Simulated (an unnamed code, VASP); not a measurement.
Te in VASP and in the unnamed code

```
Te
1.0
     4.52261    0.00000    0.00000
    -2.26130    3.91669    0.00000
     0.00000    0.00000    5.68747
Te
3
Direct
  0.72195 0.00000 0.33333
  0.00000 0.72195 0.66667
  0.27805 0.27805 0.00000
```

Change from the starting cell: strain along c alone, the other axes held, atoms relaxed: -4.5 %.

Alike in both runs: functional PBE; k mesh 12 × 12 × 6; occupations gaussian, width 0.01 eV; no spin polarisation.

The unnamed code relaxed the structure, and its values are those at the end. VASP's run is a single point on that final structure, the one shown.

|  | VASP | unnamed code |
| --- | --- | --- |
| version | VASP 6.6.1 | unnamed code |
| potentials or method | VASP PAW PBE potentials, release 64 (Te) | scalar-relativistic, plane waves, PAW |
| plane-wave cutoff (eV) | 520 | 420 |
| valence electrons in the cell | 18 | 48 |

```tsv
	VASP	unnamed code	unnamed code less VASP
gap on the k mesh at the Fermi level (eV)	0.01	0.01	+0.002
least direct gap on the mesh (eV)	0.44	0.45	+0.017
pressure (GPa)	1.7	1.7	0.00
rms of the force components (eV/Å)	0.009	0.002	-0.0061
```

VASP's potentials hold 18 valence electrons a cell and the unnamed code's 48, so a difference there can come from the potentials and not from the codes. The unnamed code's warnings: stress scf threshold loose.

Neither program's run includes spin-orbit coupling.

Cost of the runs:

- unnamed code: 68 s of wall time on 1 thread of an Arm Neoverse V1, started by `dft run input.yaml --threads 1 --pin off --max-ram 2560MiB --backend cpu --events-out ev --progress --plain --runs-dir out`.

Each run was timed once on a host shared with other jobs, which can slow it. The unnamed code's time covers its whole relaxation, of 3 steps. The unnamed code was a development build.
